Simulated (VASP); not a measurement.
A run of VASP 6.6.1 is set up as follows.

Contents of INCAR:

```
SYSTEM = ZrC
  PREC = Accurate
  ENCUT = 520
  EDIFF = 1E-8
  ISMEAR = -1
  SIGMA = 0.02
  LREAL = .False.
  LASPH = .True.
  NELM = 120
  ALGO = Normal
  ISIF = 2
  LWAVE = .False.
  LCHARG = .False.
  GGA = PE
  LEFG = .True.
  NBANDS = 15
  GGA_COMPAT = .False.
```

The input KPOINTS:

```
regular mesh
0
Gamma
  10 10 10
  0 0 0
```

File POSCAR:

```
ZrC
1.0
    0.0000000000      2.3650000000      2.3650000000
    2.3650000000      0.0000000000      2.3650000000
    2.3650000000      2.3650000000      0.0000000000
Zr C
1 1
Direct
    0.5000000000      0.5000000000      0.5000000000
    0.0000000000      0.0000000000      0.0000000000
```

Potentials or basis: VASP PAW PBE potentials, release 64 (Zr_sv, C).

Run with:

```sh
$ cat potpaw_PBE.64/Zr_sv/POTCAR potpaw_PBE.64/C/POTCAR > POTCAR
$ mpirun -np 1 vasp_std > vasp.out
```

What does it give for the band gap on the k mesh?

Zero (bands 8 and 9 overlap by 1.26 eV).

What does it give for the pressure?

-2.7 GPa.

Time and hardware: the VASP run behind this (2 atoms in its input) took 28 s of wall time on one MPI rank of Intel Xeon 8259CL. The host was shared with other jobs, which can slow a run.
